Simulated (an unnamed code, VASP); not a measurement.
## One calculation of AlGaN2, two programs

```
Al Ga N
1.0
     3.13853    0.00000    0.00000
     0.00000    3.13853    0.00000
     0.00000    0.00000    4.24546
Al Ga N
1 1 2
Direct
  0.50000 0.50000 0.50000
  0.00000 0.00000 0.00000
  0.50000 0.00000 0.73835
  0.00000 0.50000 0.26165
```

Change from the starting cell: strain along c alone, the other axes held, atoms relaxed: -4.0 %.

Alike in both runs: functional r2SCAN; k mesh 8 × 8 × 6; occupations gaussian, width 0.02 eV; no spin polarisation.

The unnamed code relaxed the structure, and its values are those at the end. VASP's run is a single point on that final structure, the one shown.

|  | VASP | unnamed code |
| --- | --- | --- |
| version | VASP 6.6.1 | unnamed code |
| potentials or method | VASP PAW PBE potentials, release 64 (Al, Ga_d, N_h) | scalar-relativistic, plane waves, PAW |
| plane-wave cutoff (eV) | 1460 | 500 |
| valence electrons in the cell | 26 | 26 |

The unnamed code gave:

* gap on the k mesh at the Fermi level (eV): 3.73
* least direct gap on the mesh (eV): 3.73
* pressure (GPa): 8.8
* rms of the force components (eV/Å): 0.000

Problem. Estimate VASP's values.

Solution. gap on the k mesh at the Fermi level (eV): 3.73; least direct gap on the mesh (eV): 3.73; pressure (GPa): 9.2; rms of the force components (eV/Å): 0.038.

VASP's potentials were made for PBE, not for r2SCAN. The unnamed code's warnings: stress scf threshold loose.

Cost of the runs:

|  | unnamed code | VASP |
| --- | --- | --- |
| wall time | 34 s | not given |
| run on | 1 thread | 1 core |
| processor | Intel Xeon Platinum 8375C (Ice Lake) | Intel Xeon Platinum 8259CL (Skylake/Cascade Lake) |
| launch command | `dft run input.yaml --threads 1 --pin off --max-ram 2560MiB --backend cpu --events-out ev --progress --plain --runs-dir out` | `mpirun -np 1 vasp_std > vasp.out` |

Each time is that of a single run on a shared host, so it is rough. The unnamed code's time covers its whole relaxation, of 3 steps. The unnamed code was a development build.
